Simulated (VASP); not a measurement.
# In2Se3 in VASP: single point with PBE

Aim: the single point of In2Se3 with PBE.

Everything below comes from runs of VASP 6.6.1. Logs are shortened: lines on timing, memory, paths and dates and some standing lists are left out, and cuts for length are marked.

### Step 1. The cell of the first run

The cell holds a slab with vacuum, 5 atoms: a = 4.050 Å, b = 4.050 Å, c = 26.600 Å, α = 90.00°, β = 90.00°, γ = 120.00°.

### Step 2. Single point, PBE

INCAR reads:

```
SYSTEM = In2Se3
ALGO = Normal
DIPOL = 0.5 0.5 0.592
EDIFF = 1E-6
ENCUT = 400
GGA = PE
GGA_COMPAT = .FALSE.
IDIPOL = 3
ISIF = 2
ISMEAR = 0
LASPH = .TRUE.
LCHARG = .FALSE.
LDIPOL = .TRUE.
LREAL = .FALSE.
LWAVE = .FALSE.
NBANDS = 30
NELM = 120
NELMDL = -8
PREC = Accurate
SIGMA = 0.04
```

KPOINTS reads:

```
k-points
0
G
  12 12 1
  0 0 0
```

POSCAR reads:

```
In2Se3
1.0
    4.0495356790      0.0000000000      0.0000000000
   -2.0247678395      3.5070007715      0.0000000000
    0.0000000000      0.0000000000     26.6000000000
Se In
3 2
Direct
    0.3333333333      0.6666666667      0.4635587479
    0.6666666667      0.3333333333      0.6042155902
    0.3333333333      0.6666666667      0.7161824911
    0.6666666667      0.3333333333      0.5098762953
    0.0000000000      0.0000000000      0.6672465174
```

Potentials or basis: VASP PAW PBE potentials, release 64 (Se, In_d).

Launch:

```bash
> cat potpaw_PBE.64/Se/POTCAR potpaw_PBE.64/In_d/POTCAR > POTCAR
> mpirun -np 1 vasp_std > vasp.out
```

OUTCAR:

```text
SYSTEM = In2Se3
   EDIFF = 1E-6
   ENCUT = 400
   GGA = PE
   ISIF = 2
   ISMEAR = 0
   LASPH = .TRUE.
   LREAL = .FALSE.
   NELM = 120
   NELMDL = -8
   PREC = Accurate

 ion  position               nearest neighbor table
   1  0.333  0.667  0.464-   4 2.64   4 2.64   4 2.64
   2  0.667  0.333  0.604-   4 2.51   5 2.88   5 2.88   5 2.88
   3  0.333  0.667  0.716-   5 2.68   5 2.68   5 2.68
   4  0.667  0.333  0.510-   2 2.51   1 2.64   1 2.64   1 2.64
   5  0.000  0.000  0.667-   3 2.68   3 2.68   3 2.68   2 2.88   2 2.88   2 2.88

  LATTYP: Found a hexagonal cell.
 ALAT       =     4.0495356790
 C/A-ratio  =     6.5686543121

  Lattice vectors:

 A1 = (   4.0495356790,   0.0000000000,   0.0000000000)
 A2 = (  -2.0247678395,   3.5070007715,   0.0000000000)
 A3 = (   0.0000000000,   0.0000000000,  26.6000000000)

Analysis of symmetry for initial positions (statically):
=====================================================================
 Subroutine PRICEL returns:
 Original cell was already a primitive cell.

 Routine SETGRP: Setting up the symmetry group for a
 hexagonal supercell.

 Subroutine GETGRP returns: Found  6 space group operations
 (whereof  6 operations were pure point group operations)
 out of a pool of 24 trial point group operations.

The static configuration has the point symmetry C_3v.

Analysis of symmetry for dynamics (positions and initial velocities):
=====================================================================
 Subroutine PRICEL returns:
 Original cell was already a primitive cell.

 Routine SETGRP: Setting up the symmetry group for a
 hexagonal supercell.

 Subroutine GETGRP returns: Found  6 space group operations
 (whereof  6 operations were pure point group operations)
 out of a pool of 24 trial point group operations.

The dynamic configuration has the point symmetry C_3v.

 Subroutine INISYM returns: Found  6 space group operations
 (whereof  6 operations are pure point group operations),
 and found     1 'primitive' translations

----------------------------------------------------------------------------------------

                                     Primitive cell

  volume of cell :     377.7659

  direct lattice vectors                    reciprocal lattice vectors
     4.049535679  0.000000000  0.000000000     0.246941891  0.142571967  0.000000000
    -2.024767839  3.507000772  0.000000000     0.000000000  0.285143935  0.000000000
     0.000000000  0.000000000 26.600000000     0.000000000  0.000000000  0.037593985

  length of vectors
     4.049535679  4.049535679 26.600000000     0.285143935  0.285143935  0.037593985

  position of ions in fractional coordinates (direct lattice)
     0.333333333  0.666666667  0.463558748
     0.666666667  0.333333333  0.604215590
     0.333333333  0.666666667  0.716182491
     0.666666667  0.333333333  0.509876295
     0.000000000  0.000000000  0.667246517

  ion indices of the primitive-cell ions
   primitive index   ion index
                 1           1
                 2           2
                 3           3
                 4           4
                 5           5

----------------------------------------------------------------------------------------

 KPOINTS: k-points

Automatic generation of k-mesh.
 Grid dimensions read from file:
 generate k-points for:   12   12    1

 Generating k-lattice:

  Cartesian coordinates                     Fractional coordinates (reciprocal lattice)
     0.020578491  0.011880997  0.000000000     0.083333333  0.000000000  0.000000000
     0.000000000  0.023761995  0.000000000     0.000000000  0.083333333  0.000000000
     0.000000000  0.000000000  0.037593985     0.000000000  0.000000000  1.000000000

  Length of vectors
     0.023761995  0.023761995  0.037593985

  Shift w.r.t. Gamma in fractional coordinates (k-lattice)
     0.000000000  0.000000000  0.000000000

 Subroutine IBZKPT returns following result:
 ===========================================

 Found     19 irreducible k-points:

 Following reciprocal coordinates:
            Coordinates               Weight
  0.000000  0.000000  0.000000      1.000000
  0.083333  0.000000  0.000000      6.000000
  0.166667  0.000000  0.000000      6.000000
  0.250000 -0.000000  0.000000      6.000000
  0.333333  0.000000  0.000000      6.000000
  0.416667  0.000000  0.000000      6.000000
[... 11 lines left out ...]
  0.333333  0.250000  0.000000     12.000000
  0.333333  0.333333  0.000000      2.000000
   k-points           NKPTS =     19   k-points in BZ     NKDIM =     19   number of bands    NBANDS=     30
   number of dos      NEDOS =    301   number of ions     NIONS =      5
   total plane-waves  NPLWV = 141120
   dimension x,y,z NGX =    28 NGY =   28 NGZ =  180
   dimension x,y,z NGXF=    56 NGYF=   56 NGZF=  360
   ions per type =               3   2
   NGX,Y,Z   is equivalent  to a cutoff of  11.49, 11.49, 11.25 a.u.
   NGXF,Y,Z  is equivalent  to a cutoff of  22.99, 22.99, 22.50 a.u.
 SYSTEM =  In2Se3
   PREC   = accura    normal or accurate (medium, high low for compatibility)
   ISTART =      0    job   : 0-new  1-cont  2-samecut
   ICHARG =      2    charge: 1-file 2-atom 10-const
   ISPIN  =      1    spin polarized calculation?
   LNONCOLLINEAR =      F non collinear calculations
   LSORBIT =      F    spin-orbit coupling
   LASPH  =      T    aspherical Exc in radial PAW
   ENCUT  =  400.0 eV  29.40 Ry    5.42 a.u.   6.60  6.60 43.38*2*pi/ulx,y,z
   NELM   =    120;   NELMIN=  2; NELMDL= -8     # of ELM steps
   EDIFF  = 0.1E-05   stopping-criterion for ELM
   LREAL  =      F    real-space projection
   EDIFFG = 0.1E-04   stopping-criterion for IOM
   NSW    =      0    number of steps for IOM
   IBRION =     -1    ionic relax: 0-MD 1-quasi-New 2-CG
   NFREE  =      0    steps in history (QN), initial steepest desc. (CG)
   ISIF   =      2    stress and relaxation
   ISYM   =      2    0-nonsym 1-usesym 2-fastsym
   POTIM  = 0.5000    time-step for ionic-motion
   TEBEG  =    0.0;   TEEND  =   0.0 temperature during run
   PSTRESS=    0.0 pullay stress
   NELECT =      44.0000    total number of electrons
   NUPDOWN=      -1.0000    fix difference up-down
   EMIN   =  10.00;   EMAX   =-10.00  energy-range for DOS
   EFERMI =   0.00;   METHOD = LEGACY
   ISMEAR =     0;   SIGMA  =   0.04  broadening in eV -4-tet -1-fermi 0-gaus
   EFERMI_NEDOS =   21; number of points for ismear=-14 and -15
   IALGO  =     38    algorithm
   IMIX   =      4    mixing-type and parameters
     AMIX     =   0.40;   BMIX     =  1.00
     AMIX_MAG =   1.60;   BMIX_MAG =  1.00
  volume/ion in A,a.u.               =      75.55       509.86
  Fermi-wavevector in a.u.,A,eV,Ry     =   0.799499  1.510835  8.696835  0.639199
  Thomas-Fermi vector in A             =   1.906615
   LORBIT       =      0    0 simple, 1 ext, 2 COOP (PROOUT), +10 PAW based schemes
   GGA     = PE    functional components
   LHFCALC =     F    Hartree Fock is set to
   AEXX    =    0.0000 exact exchange contribution
   IVDW    =     0    specifies the selected vdW correction
   LEPSILON=     F    determine dielectric tensor
   LRPA    =     F    only Hartree local field effects (RPA)
 non-spin polarized calculation
 Gauss-broadening in eV      SIGMA  =   0.04
  energy-cutoff  :      400.00
  volume of cell :      377.77
 maximum number of plane-waves:      6939
 NGX is ok and might be reduce to    28
   NGX = 13   NGY = 13   NGZ = 87

 number of electron      44.0000009 magnetization

 dipolmoment           0.000000      0.000000      0.093489 electrons x Angstroem

 Free energy of the ion-electron system (eV)
  ---------------------------------------------------
  ext. energy  EPLUGINS =         0.00000000
  ---------------------------------------------------
  free energy    TOTEN  =       -18.13782600 eV

  energy without entropy =      -18.13782600  energy(sigma->0) =      -18.13782600

 E-fermi :  -2.1279     XC(G=0):  -3.7136

 val. band max:       -2.3255777189   @ k =   0.1667   0.0000   0.0000
 cond. band min:      -1.4756634286   @ k =   0.0000   0.0000   0.0000
 fundamental gap:      0.8499142902
 Fermi energy:        -2.1278562668

 k-point     1 :       0.0000    0.0000    0.0000
  band No.  band energies     occupation
      1     -17.0934      2.00000
      2     -16.9381      2.00000
      3     -16.9381      2.00000
      4     -16.8212      2.00000
      5     -16.8212      2.00000
      6     -16.1093      2.00000
[... 22 lines left out ...]
     29       2.8440      0.00000
     30       3.4234      0.00000

 k-point     2 :       0.0833    0.0000    0.0000
  band No.  band energies     occupation
      1     -17.0956      2.00000
      2     -16.9579      2.00000
      3     -16.9340      2.00000
      4     -16.8262      2.00000
      5     -16.8210      2.00000
      6     -16.1409      2.00000
[... 22 lines left out ...]
     29       2.7970      0.00000
     30       3.3438      0.00000

 k-point     3 :       0.1667    0.0000    0.0000
  band No.  band energies     occupation
      1     -17.1102      2.00000
      2     -16.9974      2.00000
      3     -16.9233      2.00000
      4     -16.8352      2.00000
      5     -16.8200      2.00000
      6     -16.2069      2.00000
[... 22 lines left out ...]
     29       2.9702      0.00000
     30       3.5681      0.00000

 k-point     4 :       0.2500   -0.0000    0.0000
  band No.  band energies     occupation
      1     -17.1518      2.00000
      2     -17.0181      2.00000
      3     -16.9101      2.00000
      4     -16.8433      2.00000
      5     -16.8170      2.00000
      6     -16.2852      2.00000
[... 451 lines left out ...]
     29       4.4897      0.00000
     30       4.5786      0.00000

 k-point    18 :       0.3333    0.2500    0.0000
  band No.  band energies     occupation
      1     -17.2527      2.00000
      2     -17.0157      2.00000
      3     -16.9024      2.00000
      4     -16.8402      2.00000
      5     -16.8198      2.00000
      6     -16.3591      2.00000
[... 22 lines left out ...]
     29       4.5731      0.00000
     30       4.9044      0.00000

 k-point    19 :       0.3333    0.3333    0.0000
  band No.  band energies     occupation
      1     -17.2562      2.00000
      2     -17.0149      2.00000
      3     -16.9039      2.00000
      4     -16.8324      2.00000
      5     -16.8274      2.00000
      6     -16.3462      2.00000
[... 22 lines left out ...]
     29       5.0815      0.00000
     30       5.1078      0.00000

------------------------ aborting loop because EDIFF is reached ----------------------------------------

 vacuum level on the upper side and lower side of the slab       (xc-potential included)         0.427        -0.724

  FORCE on cell =-STRESS in cart. coord.  units (eV):
  Direction    XX          YY          ZZ          XY          YZ          ZX
  --------------------------------------------------------------------------------------
  -------------------------------------------------------------------------------------
  Total        1.6974402      1.6974402      1.8185044      0.0000000     -0.0000000      0.0000000
  in kB        7.1991687      7.1991687      7.7126247      0.0000000     -0.0000000      0.0000000
  external PRESSURE =       7.3703207 kB  Pullay stress =       0.0000000 kB

 VOLUME and BASIS-vectors are now :
 -----------------------------------------------------------------------------
  energy-cutoff  :      400.00
  volume of cell :      377.77
      direct lattice vectors                 reciprocal lattice vectors
     4.049535679  0.000000000  0.000000000     0.246941891  0.142571967  0.000000000
    -2.024767839  3.507000772  0.000000000     0.000000000  0.285143935  0.000000000
     0.000000000  0.000000000 26.600000000     0.000000000  0.000000000  0.037593985

 POSITION                                       TOTAL-FORCE (eV/Angst)
 -----------------------------------------------------------------------------------
     -0.00000      2.33800     12.33066        -0.000000      0.000000     -0.287484
      2.02477      1.16900     16.07213         0.000000      0.000000      0.141457
     -0.00000      2.33800     19.05045        -0.000000      0.000000      0.289055
      2.02477      1.16900     13.56271         0.000000     -0.000000     -0.042195
      0.00000      0.00000     17.74876         0.000000     -0.000000     -0.100833
 -----------------------------------------------------------------------------------
    total drift:                                0.000000     -0.000000      0.000238

  FREE ENERGIE OF THE ION-ELECTRON SYSTEM (eV)
  ---------------------------------------------------
  free  energy   TOTEN  =       -18.1378260023 eV

  energy  without entropy=      -18.1378260023  energy(sigma->0) =      -18.13782600

 vacuum level on the upper side and lower side of the slab         3.842         2.659
```

Wall time 5.8 min (1 thread of Intel Xeon (Emerald Rapids), shared host); peak memory 0.43 GiB.

Results:

```yaml
Free_energy: -18.1378 eV
Largest_force: 0.289 eV/Å
Band_gap_on_the_k_mesh: 0.85 eV (least direct gap 0.96 eV)
```

Forces on the atoms (eV/Å):
```
Se   0.000  0.000 -0.287
Se   0.000  0.000  0.141
Se   0.000  0.000  0.289
In   0.000  0.000 -0.042
In   0.000  0.000 -0.101
```

Caveat: spin-orbit coupling is left out, which moves the levels of the heavy elements.
